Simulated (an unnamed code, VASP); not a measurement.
# Two plane-wave programs on Co

INCAR

```
  ALGO = Normal
  EDIFF = 1E-6
  ENCUT = 520
  ISIF = 2
  ISMEAR = -1
  LASPH = True
  LCHARG = False
  LREAL = False
  LWAVE = False
  NBANDS = 10
  NELM = 60
  PREC = Accurate
  SIGMA = 0.1
```

The input KPOINTS:

```
k-points
0
Gamma
  16 16 16
```

File POSCAR:

```
Co
1.0
    2.3104227057      0.0000000000      0.0000000000
    0.0000000000      2.3104227057      0.0000000000
    0.0000000000      0.0000000000      2.3104227057
Co
1
Direct
    0.0000000000      0.0000000000      0.0000000000
```

Input for the unnamed code:

```yaml
crystal:
  lattice:
    - [2.3104227057, 0.0, 0.0]
    - [0.0, 2.3104227057, 0.0]
    - [0.0, 0.0, 2.3104227057]
  atoms:
    - { symbol: Co, position: [0.0, 0.0, 0.0] }
hamiltonian:
  xc: lda
  pseudopotentials:
    kind: paw
    paw:
      Co: "pseudopotentials/Co.paw"
basis:
  ecutwfc: 420
  fft_grid_basis: typed
kpoints:
  mp_grid: { grid: [16, 16, 16], shift: [0, 0, 0] }
magnetization:
  spin_polarized: false
scf:
  occupations: { method: fermi_dirac, width: 0.1 }
  lower_state_search: "off"
output:
  stress: true
```

Alike in both runs: task single point; functional LDA; k mesh 16 × 16 × 16; occupations fermi-dirac, width 0.1 eV; no spin polarisation.

```csv
,VASP,unnamed code
version,VASP 6.6.1,unnamed code
potentials or method,"VASP PAW LDA potentials, release 64 (Co), cutoff 520 eV","plane waves (420 eV) with PAW, scalar-relativistic"
valence electrons in the cell,9,17
```

```tsv
	VASP	unnamed code	unnamed code less VASP
pressure (GPa)	-20.3	-19.8	+0.43
```

LDA's correlation is that of Perdew and Zunger in VASP and of Perdew and Wang (1992) in the unnamed code. VASP's potentials hold 9 valence electrons a cell and the unnamed code's 17, so a difference there can come from the potentials and not from the codes.

How long it took:

|  | unnamed code | VASP |
| --- | --- | --- |
| wall time | 0.94 s | not given |
| run on | 2 threads | 1 core |
| processor | Arm Neoverse V1 | Intel Xeon 8259CL |
| launch command | not recorded | `mpirun -np 1 vasp_std > vasp.out` |

Each run was timed once on a shared host, so it is rough. A run may also have computed things that aren't shown. The unnamed code was a development build. These times show the scale of the cost.
